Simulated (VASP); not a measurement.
# Hf (P6_3/mmc) in VASP: further runs

Hf is run at these levels: LDA; tasks: single point.

Program: VASP 6.6.1. These are calculated values, not measurements. Logs are shortened: lines on timing, memory, paths and dates and some standing lists are left out, and cuts for length are marked.

## (1) The cell of the first run

Symmetry: P6_3/mmc, No. 194, hexagonal system. The conventional cell has a = 2.287 Å, b = 2.287 Å, c = 3.953 Å, α = 90.00°, β = 90.00°, γ = 120.00°. Hf (site symmetry -6m2) has 12 Hf at 2.29 to 2.38 Å within 3.0 Å.

## (2) Single point, LDA (8.96 Å³/atom)

Contents of INCAR:

```
ALGO = Normal
EDIFF = 1E-6
ENCUT = 500
GGA = CA
GGA_COMPAT = F
ISIF = 2
ISMEAR = -1
LASPH = T
LCHARG = T
LELF = T
LREAL = F
LVHAR = T
LWAVE = F
NBANDS = 17
NELM = 120
PREC = Accurate
SIGMA = 0.1
```

Contents of KPOINTS:

```
k-points
0
Gamma
  16 16 9
```

Contents of POSCAR:

```
Hf
1.0
    2.2874821999      0.0000000000      0.0000000000
   -1.1437410999      1.9810176958      0.0000000000
    0.0000000000      0.0000000000      3.9527417086
Hf
2
Direct
    0.3333333333      0.6666666667      0.2500000000
    0.6666666667      0.3333333333      0.7500000000
```

Potentials or basis: VASP PAW LDA potentials, release 64 (Hf_pv).

Launch:

```console
> cat potpaw_LDA.64/Hf_pv/POTCAR > POTCAR
> mpirun -np 1 vasp_std > vasp.out
```

OUTCAR:

```text
EDIFF = 1E-6
   ENCUT = 500
   GGA = CA
   ISIF = 2
   ISMEAR = -1
   LASPH = T
   LREAL = F
   NELM = 120
   PREC = Accurate

 ion  position               nearest neighbor table
   1  0.333  0.667  0.250-   2 2.38   2 2.38   2 2.38   2 2.38   2 2.38   2 2.38   2 3.30   2 3.30
                             2 3.30   2 3.30   2 3.30   2 3.30
   2  0.667  0.333  0.750-   1 2.38   1 2.38   1 2.38   1 2.38   1 2.38   1 2.38   1 3.30   1 3.30
                             1 3.30   1 3.30   1 3.30   1 3.30

  LATTYP: Found a hexagonal cell.
 ALAT       =     2.2874821999
 C/A-ratio  =     1.7279879637

  Lattice vectors:

 A1 = (   2.2874821999,   0.0000000000,   0.0000000000)
 A2 = (  -1.1437410999,   1.9810176958,   0.0000000000)
 A3 = (   0.0000000000,   0.0000000000,   3.9527417086)

Analysis of symmetry for initial positions (statically):
=====================================================================
 Subroutine PRICEL returns:
 Original cell was already a primitive cell.

 Routine SETGRP: Setting up the symmetry group for a
 hexagonal supercell.

 Subroutine GETGRP returns: Found 24 space group operations
 (whereof 12 operations were pure point group operations)
 out of a pool of 24 trial point group operations.

The static configuration has the point symmetry D_3d.
 The point group associated with its full space group is D_6h.

Analysis of symmetry for dynamics (positions and initial velocities):
=====================================================================
 Subroutine PRICEL returns:
 Original cell was already a primitive cell.

 Routine SETGRP: Setting up the symmetry group for a
 hexagonal supercell.

 Subroutine GETGRP returns: Found 24 space group operations
 (whereof 12 operations were pure point group operations)
 out of a pool of 24 trial point group operations.

The dynamic configuration has the point symmetry D_3d.
 The point group associated with its full space group is D_6h.

 Subroutine INISYM returns: Found 24 space group operations
 (whereof 12 operations are pure point group operations),
 and found     1 'primitive' translations

----------------------------------------------------------------------------------------

                                     Primitive cell

  volume of cell :      17.9120

  direct lattice vectors                    reciprocal lattice vectors
     2.287482200  0.000000000  0.000000000     0.437161872  0.252395524  0.000000000
    -1.143741100  1.981017696  0.000000000     0.000000000  0.504791049  0.000000000
     0.000000000  0.000000000  3.952741709     0.000000000  0.000000000  0.252988956

  length of vectors
     2.287482200  2.287482200  3.952741709     0.504791049  0.504791049  0.252988956

  position of ions in fractional coordinates (direct lattice)
     0.333333333  0.666666667  0.250000000
     0.666666667  0.333333333  0.750000000

  ion indices of the primitive-cell ions
   primitive index   ion index
                 1           1
                 2           2

----------------------------------------------------------------------------------------

 KPOINTS: k-points

Automatic generation of k-mesh.
 Grid dimensions read from file:
 generate k-points for:   16   16    9

 Generating k-lattice:

  Cartesian coordinates                     Fractional coordinates (reciprocal lattice)
     0.027322617  0.015774720  0.000000000     0.062500000 -0.000000000  0.000000000
     0.000000000  0.031549441  0.000000000     0.000000000  0.062500000  0.000000000
     0.000000000  0.000000000  0.028109884     0.000000000  0.000000000  0.111111111

  Length of vectors
     0.031549441  0.031549441  0.028109884

  Shift w.r.t. Gamma in fractional coordinates (k-lattice)
     0.000000000  0.000000000  0.000000000

 Subroutine IBZKPT returns following result:
 ===========================================

 Found    150 irreducible k-points:

 Following reciprocal coordinates:
            Coordinates               Weight
  0.000000  0.000000  0.000000      1.000000
  0.062500 -0.000000  0.000000      6.000000
  0.125000 -0.000000  0.000000      6.000000
  0.187500 -0.000000  0.000000      6.000000
  0.250000 -0.000000  0.000000      6.000000
  0.312500 -0.000000  0.000000      6.000000
[... 16 lines left out ...]
  0.187500  0.187500  0.000000      6.000000
  0.250000  0.187500  0.000000     12.000000
 [... further k-points ...]
   k-points           NKPTS =    150   k-points in BZ     NKDIM =    150   number of bands    NBANDS=     17
   number of dos      NEDOS =    301   number of ions     NIONS =      2
   total plane-waves  NPLWV =   9720
   dimension x,y,z NGX =    18 NGY =   18 NGZ =   30
   dimension x,y,z NGXF=    36 NGYF=   36 NGZF=   60
   ions per type =               2
   NGX,Y,Z   is equivalent  to a cutoff of  13.08, 13.08, 12.62 a.u.
   NGXF,Y,Z  is equivalent  to a cutoff of  26.16, 26.16, 25.24 a.u.
 SYSTEM =  unknown system
   PREC   = accura    normal or accurate (medium, high low for compatibility)
   ISTART =      0    job   : 0-new  1-cont  2-samecut
   ICHARG =      2    charge: 1-file 2-atom 10-const
   ISPIN  =      1    spin polarized calculation?
   LNONCOLLINEAR =      F non collinear calculations
   LSORBIT =      F    spin-orbit coupling
   LASPH  =      T    aspherical Exc in radial PAW
   ENCUT  =  500.0 eV  36.75 Ry    6.06 a.u.   4.17  4.17  7.21*2*pi/ulx,y,z
   NELM   =    120;   NELMIN=  2; NELMDL= -5     # of ELM steps
   EDIFF  = 0.1E-05   stopping-criterion for ELM
   LREAL  =      F    real-space projection
   EDIFFG = 0.1E-04   stopping-criterion for IOM
   NSW    =      0    number of steps for IOM
   IBRION =     -1    ionic relax: 0-MD 1-quasi-New 2-CG
   NFREE  =      0    steps in history (QN), initial steepest desc. (CG)
   ISIF   =      2    stress and relaxation
   ISYM   =      2    0-nonsym 1-usesym 2-fastsym
   POTIM  = 0.5000    time-step for ionic-motion
   TEBEG  =    0.0;   TEEND  =   0.0 temperature during run
   PSTRESS=    0.0 pullay stress
   NELECT =      20.0000    total number of electrons
   NUPDOWN=      -1.0000    fix difference up-down
   EMIN   =  10.00;   EMAX   =-10.00  energy-range for DOS
   EFERMI =   0.00;   METHOD = LEGACY
   ISMEAR =    -1;   SIGMA  =   0.10  broadening in eV -4-tet -1-fermi 0-gaus
   EFERMI_NEDOS =   21; number of points for ismear=-14 and -15
   IALGO  =     38    algorithm
   IMIX   =      4    mixing-type and parameters
     AMIX     =   0.40;   BMIX     =  1.00
     AMIX_MAG =   1.60;   BMIX_MAG =  1.00
  volume/ion in A,a.u.               =       8.96        60.44
  Fermi-wavevector in a.u.,A,eV,Ry     =   1.698387  3.209486 39.246256  2.884518
  Thomas-Fermi vector in A             =   2.778896
   LORBIT       =      0    0 simple, 1 ext, 2 COOP (PROOUT), +10 PAW based schemes
   GGA     = CA    functional components
   LHFCALC =     F    Hartree Fock is set to
   AEXX    =    0.0000 exact exchange contribution
   IVDW    =     0    specifies the selected vdW correction
   LEPSILON=     F    determine dielectric tensor
   LRPA    =     F    only Hartree local field effects (RPA)
 non-spin polarized calculation
  energy-cutoff  :      500.00
  volume of cell :       17.91
 maximum number of plane-waves:       476
 NGX is ok and might be reduce to    18

 number of electron      19.9999999 magnetization

 Free energy of the ion-electron system (eV)
  ---------------------------------------------------
  ext. energy  EPLUGINS =         0.00000000
  ---------------------------------------------------
  free energy    TOTEN  =        -4.52179906 eV

  energy without entropy =       -4.49159010  energy(sigma->0) =       -4.50669458

 E-fermi :  13.6337     XC(G=0): -16.3466

 val. band max:       13.6314892440   @ k =   0.1875  -0.0000   0.0000
 cond. band min:      13.6361793402   @ k =   0.0625  -0.0000   0.2222
 fundamental gap:      0.0046900962
 Fermi energy:        13.6336525890

 k-point     1 :       0.0000    0.0000    0.0000
  band No.  band energies     occupation
      1     -22.2717      2.00000
      2     -13.3767      2.00000
      3     -13.3767      2.00000
      4     -13.2660      2.00000
      5     -12.4421      2.00000
      6     -12.4421      2.00000
[... 9 lines left out ...]
     16      23.0781      0.00000
     17      25.6114      0.00000

 k-point     2 :       0.0625   -0.0000    0.0000
  band No.  band energies     occupation
      1     -22.1732      2.00000
      2     -13.8463      2.00000
      3     -13.5043      2.00000
      4     -13.2881      2.00000
      5     -12.8852      2.00000
      6     -12.4924      2.00000
[... 9 lines left out ...]
     16      21.4588      0.00000
     17      26.0289      0.00000

 k-point     3 :       0.1250   -0.0000    0.0000
  band No.  band energies     occupation
      1     -21.8815      2.00000
      2     -15.0770      2.00000
      3     -14.0449      2.00000
      4     -13.8403      2.00000
      5     -13.3624      2.00000
      6     -12.6488      2.00000
[... 9 lines left out ...]
     16      19.8936      0.00000
     17      26.9267      0.00000

 k-point     4 :       0.1875   -0.0000    0.0000
  band No.  band energies     occupation
      1     -21.4086      2.00000
      2     -16.7012      2.00000
      3     -15.5772      2.00000
      4     -14.2906      2.00000
      5     -13.5104      2.00000
      6     -12.8998      2.00000
[... 9 lines left out ...]
     16      19.5117      0.00000
     17      27.3438      0.00000

 k-point     5 :       0.2500   -0.0000    0.0000
  band No.  band energies     occupation
      1     -20.7767      2.00000
      2     -18.3871      2.00000
      3     -17.1756      2.00000
      4     -14.7668      2.00000
      5     -13.7616      2.00000
      6     -13.2024      2.00000
[... 9 lines left out ...]
     16      21.8703      0.00000
     17      27.3431      0.00000

 k-point     6 :       0.3125   -0.0000    0.0000
  band No.  band energies     occupation
      1     -20.0241      2.00000
      2     -19.8994      2.00000
      3     -18.6200      2.00000
      4     -15.1999      2.00000
      5     -14.1395      2.00000
      6     -13.5022      2.00000
[... 9 lines left out ...]
     16      24.6239      0.00000
     17      27.2709      0.00000

 k-point     7 :       0.3750   -0.0000    0.0000
  band No.  band energies     occupation
      1     -21.0807      2.00000
      2     -19.7569      2.00000
      3     -19.2183      2.00000
      4     -15.5406      2.00000
      5     -14.6355      2.00000
      6     -13.7511      2.00000
[... 9 lines left out ...]
     16      27.2316      0.00000
     17      27.6519      0.00000

 k-point     8 :       0.4375   -0.0000    0.0000
  band No.  band energies     occupation
      1     -21.8285      2.00000
      2     -20.4812      2.00000
      3     -18.4981      2.00000
      4     -15.7569      2.00000
      5     -15.1544      2.00000
      6     -13.9141      2.00000
[... 9 lines left out ...]
     16      28.6613      0.00000
     17      28.8180      0.00000
[... 203 lines left out ...]
      1     -19.7756      2.00000
      2     -19.7671      2.00000
      3     -18.9129      2.00000
      4     -15.8199      2.00000
      5     -14.4181      2.00000
      6     -14.2543      2.00000
[... 9 lines left out ...]
     16      26.9093      0.00000
     17      27.2509      0.00000

 k-point    20 :       0.3125    0.1250    0.0000
  band No.  band energies     occupation
      1     -20.8536      2.00000
      2     -19.7303      2.00000
      3     -18.9828      2.00000
      4     -16.4012      2.00000
      5     -14.7758      2.00000
      6     -14.7493      2.00000
[... 9 lines left out ...]
     16      26.8816      0.00000
     17      27.2529      0.00000

 k-point    21 :       0.3750    0.1250    0.0000
  band No.  band energies     occupation
      1     -21.5482      2.00000
      2     -20.2649      2.00000
      3     -18.2640      2.00000
      4     -16.7675      2.00000
      5     -15.2716      2.00000
      6     -15.0049      2.00000
[... 9 lines left out ...]
     16      27.0286      0.00000
     17      27.2459      0.00000

 k-point    22 :       0.4375    0.1250    0.0000
  band No.  band energies     occupation
      1     -21.7867      2.00000
      2     -20.4511      2.00000
      3     -17.9262      2.00000
      4     -16.8918      2.00000
      5     -15.5411      2.00000
      6     -15.0837      2.00000
[... 9 lines left out ...]
     16      27.2227      0.00000
     17      27.6143      0.00000

 k-point    23 :       0.1875    0.1875    0.0000
  band No.  band energies     occupation
      1     -19.8490      2.00000
      2     -19.1397      2.00000
      3     -19.0996      2.00000
      4     -15.8445      2.00000
      5     -14.7616      2.00000
      6     -14.2028      2.00000
[... 9 lines left out ...]
     16      26.3135      0.00000
     17      27.2489      0.00000

 k-point    24 :       0.2500    0.1875    0.0000
  band No.  band energies     occupation
      1     -20.1917      2.00000
      2     -19.6317      2.00000
      3     -19.0940      2.00000
      4     -16.6813      2.00000
      5     -15.4301      2.00000
      6     -14.6471      2.00000
[... 9 lines left out ...]
     16      26.0080      0.00000
     17      27.2600      0.00000

 [... further k-points ...]

------------------------ aborting loop because EDIFF is reached ----------------------------------------

  FORCE on cell =-STRESS in cart. coord.  units (eV):
  Direction    XX          YY          ZZ          XY          YZ          ZX
  --------------------------------------------------------------------------------------
  -------------------------------------------------------------------------------------
  Total       51.2542742     51.2542742     51.1870574      0.0000000      0.0000000     -0.0000000
  in kB     4584.5441106   4584.5441105   4578.5317690      0.0000001      0.0000000     -0.0000000
  external PRESSURE =    4582.5399967 kB  Pullay stress =       0.0000000 kB

 VOLUME and BASIS-vectors are now :
 -----------------------------------------------------------------------------
  energy-cutoff  :      500.00
  volume of cell :       17.91
      direct lattice vectors                 reciprocal lattice vectors
     2.287482200  0.000000000  0.000000000     0.437161872  0.252395524  0.000000000
    -1.143741100  1.981017696  0.000000000     0.000000000  0.504791049  0.000000000
     0.000000000  0.000000000  3.952741709     0.000000000  0.000000000  0.252988956

 POSITION                                       TOTAL-FORCE (eV/Angst)
 -----------------------------------------------------------------------------------
     -0.00000      1.32068      0.98819         0.000000      0.000000      0.000000
      1.14374      0.66034      2.96456        -0.000000      0.000000      0.000000
 -----------------------------------------------------------------------------------
    total drift:                                0.000000     -0.000000      0.000000

  FREE ENERGIE OF THE ION-ELECTRON SYSTEM (eV)
  ---------------------------------------------------
  free  energy   TOTEN  =        -4.5217990603 eV

  energy  without entropy=       -4.4915900997  energy(sigma->0) =       -4.50669458
```

Run time: 28 s. Hardware: 1 thread of Intel Xeon 8481C, shared host; peak memory 0.15 GiB.

What came out:

```
Free energy            : -4.5218 eV
Pressure               : 458.3 GPa
Band gap on the k mesh : zero (bands 10 and 11 overlap by 1.81 eV)
```

Levels at points of the mesh, in eV from the Fermi level:
| k point | band 7 | band 8 | band 9 | band 10 | band 11 | band 12 | band 13 | band 14 |
| --- | --- | --- | --- | --- | --- | --- | --- | --- |
| (0.00, 0.00, 0.00) | -6.88 | -6.65 | -1.11 | 0.63 | 0.63 | 2.53 | 2.53 | 6.06 |
| (0.50, 0.00, 0.00) | -8.87 | -7.17 | -5.59 | 0.39 | 1.78 | 3.63 | 5.59 | 13.59 |

Caveat: the cell stands under pressure; spin-orbit coupling is left out, which moves the levels of the heavy elements.

(Part 1 of 2 ends here.)
